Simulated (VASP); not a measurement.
TiSe: single point with PBE

TiSe:

```
CELL_PARAMETERS angstrom
3.20359 0.00000 0.00000
0.00000 3.20359 0.00000
0.00000 0.00000 3.20359
ATOMIC_POSITIONS crystal
Ti 0.00000 0.00000 0.00000
Se 0.50000 0.50000 0.50000
```

```
Program                 : VASP 6.6.1
Task                    : single point
Functional              : PBE
Potentials or basis     : VASP PAW PBE potentials, release 64 (Ti_sv, Se)
Cutoff                  : 520 eV
k mesh                  : 18 × 18 × 18
Occupations             : gaussian, width 0.1 eV
Spin                    : no spin polarisation
Dipole correction       : no
k mesh for the DOS      : 27 × 27 × 27
Occupations for the DOS : tetrahedron
Further INCAR settings  : ALGO = Normal; EDIFF = 1e-06; NBANDS = 16
```

* Valence electrons inside the program's atomic spheres: Ti 10.19; Se 3.92

Levels at points of the mesh, in eV from the Fermi level:
| k point | band 6 | band 7 | band 8 | band 9 | band 10 | band 11 | band 12 | band 13 |
| --- | --- | --- | --- | --- | --- | --- | --- | --- |
| (0.00, 0.00, 0.00) | -1.91 | -1.91 | -1.77 | -1.77 | -1.77 | 1.22 | 1.22 | 1.22 |

Run time: 3.7 min on 1 thread of Intel Xeon 8259CL (shared host), peak memory 0.41 GiB.
